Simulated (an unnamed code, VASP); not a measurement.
## Si9W4 in VASP and in the unnamed code

```
Si W
1.0
     0.00000    0.00000   -7.86683
    -4.84349   -4.84349   -3.93341
    -4.84349    4.84349   -3.93341
Si W
18 8
Direct
  0.99257 0.33754 0.00000
  0.66604 0.33441 0.66775
  0.33378 0.33441 0.33225
  0.00153 0.99892 0.33225
  0.66344 0.99580 0.00000
  0.33378 0.99892 0.66775
  0.99257 0.66667 0.67087
  0.66344 0.66667 0.32913
  0.33108 0.66667 0.00000
  0.00226 0.66667 0.00000
  0.66990 0.66667 0.67087
  0.34077 0.66667 0.32913
  0.99955 0.33441 0.33225
  0.66990 0.33754 0.00000
  0.33180 0.33441 0.66775
  0.99955 0.99892 0.66775
  0.66730 0.99892 0.33225
  0.34077 0.99580 0.00000
  0.33205 0.66667 0.66923
  0.00128 0.66667 0.33077
  0.66667 0.33251 0.33416
  0.33205 0.33590 0.00000
  0.00082 0.33251 0.66584
  0.66667 0.00082 0.66584
  0.33251 0.00082 0.33416
  0.00128 0.99744 0.00000
```

Alike in both runs: functional PBE; k mesh 4 × 4 × 4; occupations gaussian, width 0.1 eV; no spin polarisation.

The unnamed code relaxed the structure, and its values are those at the end. VASP's run is a single point on that final structure, the one shown.

|  | VASP | unnamed code |
| --- | --- | --- |
| version | VASP 6.6.1 | unnamed code |
| potentials or method | VASP PAW PBE potentials, release 64 (Si, W_sv) | scalar-relativistic, plane waves |
| plane-wave cutoff (eV) | 400 | 1007 |
| valence electrons in the cell | 184 | 184 |

VASP gave:

```
gap on the k mesh at the Fermi level (eV) : none
pressure (GPa)                            : -1.1
rms of the force components (eV/Å)        : 0.005
```

Estimate the unnamed code's values.

gap on the k mesh at the Fermi level (eV): none; pressure (GPa): -1.1; rms of the force components (eV/Å): 0.003.

A gap of «none» marks a metal or a gap that the smearing closes. The unnamed code's warnings: stress scf threshold loose.

Neither program's run includes spin-orbit coupling.

How long it took:

|  | VASP | unnamed code |
| --- | --- | --- |
| wall time | not given | 169 s |
| run on | 1 core | 4 threads |
| processor | virtual AMD Turin | Intel Xeon at 2.3 GHz |
| launch command | `mpirun -np 1 vasp_std > vasp.out` | `dft run input.yaml --threads 4 --pin off --max-ram 2560MiB --backend cpu --events-out ev --progress --plain --runs-dir out` |

Each time is that of a single run on a shared host, so it is rough. The unnamed code's time covers its whole relaxation, of 4 steps. The unnamed code was a development build. These times show the scale of the cost.
